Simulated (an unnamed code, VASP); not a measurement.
# Two plane-wave programs on Bi2Te3

```xyz
5
Lattice="5.8572 0.0000 0.0000 0.0000 5.8572 0.0000 0.0000 0.0000 5.8572" Properties=species:S:1:pos:R:3 pbc="T T T"
Bi    0.0000    0.0000    0.0000
Bi    2.9286    2.9286    2.9286
Te    0.0000    2.9286    2.9286
Te    2.9286    0.0000    2.9286
Te    2.9286    2.9286    0.0000
```

Alike in both runs: functional PBE; k mesh 6 × 6 × 6; occupations gaussian, width 0.1 eV; no spin polarisation.

The unnamed code relaxed the structure, and its values are those at the end. VASP's run is a single point on that final structure, the one shown.

|  | VASP | unnamed code |
| --- | --- | --- |
| version | VASP 6.6.1 | unnamed code |
| potentials or method | VASP PAW PBE potentials, release 64 (Bi_d, Te) | scalar-relativistic, plane waves, PAW |
| plane-wave cutoff (eV) | 520 | 420 |
| valence electrons in the cell | 48 | 78 |

|  | VASP | unnamed code | unnamed code less VASP |
| --- | --- | --- | --- |
| gap on the k mesh at the Fermi level (eV) | none | none | - |
| pressure (GPa) | 0.0 | 0.0 | +0.03 |

A gap of «none» marks a metal or a gap that the smearing closes. With one functional, cell and mesh, what is left measures potentials, basis and numerics. VASP's potentials hold 48 valence electrons a cell and the unnamed code's 78, so a difference there can come from the potentials and not from the codes.

Spin-orbit coupling is off throughout.

Run times:

- unnamed code: 22 s of wall time on 1 thread of an Intel Xeon 6975P-C (Granite Rapids), started by `dft run input.yaml --threads 1 --pin off --max-ram 2048MiB --backend cpu --events-out ev --progress --plain --runs-dir out`.

Each time is that of a single run on a shared host, so it is rough. The unnamed code's time covers its whole relaxation, of 3 steps. The unnamed code was a development build.
